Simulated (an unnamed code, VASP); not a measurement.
## One calculation of AlAsPd3, two programs

```
Al As Pd
1.0
     4.14840    0.00000    0.00000
     0.00000    4.14840    0.00000
     0.00000    0.00000    4.83275
Al As Pd
1 1 3
Direct
  0.50000 0.50000 0.00000
  0.50000 0.50000 0.50000
  0.00000 0.00000 0.00000
  0.50000 0.00000 0.50000
  0.00000 0.50000 0.50000
```

Alike in both runs: task relaxation of cell and atoms; functional PBE; k mesh 4 × 4 × 4; occupations gaussian, width 0.1 eV; no spin polarisation.

|  | VASP | unnamed code |
| --- | --- | --- |
| version | VASP 6.6.1 | unnamed code |
| potentials or method | VASP PAW PBE potentials, release 64 (Al, As, Pd), cutoff 600 eV | scalar-relativistic, plane waves, PAW |
| valence electrons in the cell | 38 | 72 |

```csv
,VASP,unnamed code,unnamed code less VASP
"gap on the k mesh at the Fermi level, each at its own relaxed structure (eV)",none,none,-
relaxed volume (Å³/atom),19.83,19.80,-0.037
relaxed length of the cell vector where the two differ most in proportion (Å),4.633,4.623,-0.0103
```

A gap of «none» marks a metal or a gap that the smearing closes. VASP's potentials hold 38 valence electrons a cell and the unnamed code's 72, so a difference there can come from the potentials and not from the codes.

The k mesh is coarse, so the values compare programs but aren't converged. Noted on VASP's run: the volume moved by over 15 %.

Cost of the runs:

|  | VASP | unnamed code |
| --- | --- | --- |
| wall time | not given | 29 s |
| run on | 1 core | 1 thread |
| processor | Intel Xeon Platinum 8259CL (Skylake/Cascade Lake) | Arm Neoverse V2 |
| launch command | `mpirun -np 1 vasp_std > vasp.out` | `dft run input.yaml --threads 1 --pin off --max-ram 2560MiB --backend cpu --events-out ev --progress --plain --runs-dir out` |

Each time is that of a single run on a host shared with other jobs, which can slow it. The unnamed code's time covers its whole relaxation, of 8 steps. The unnamed code was a development build.
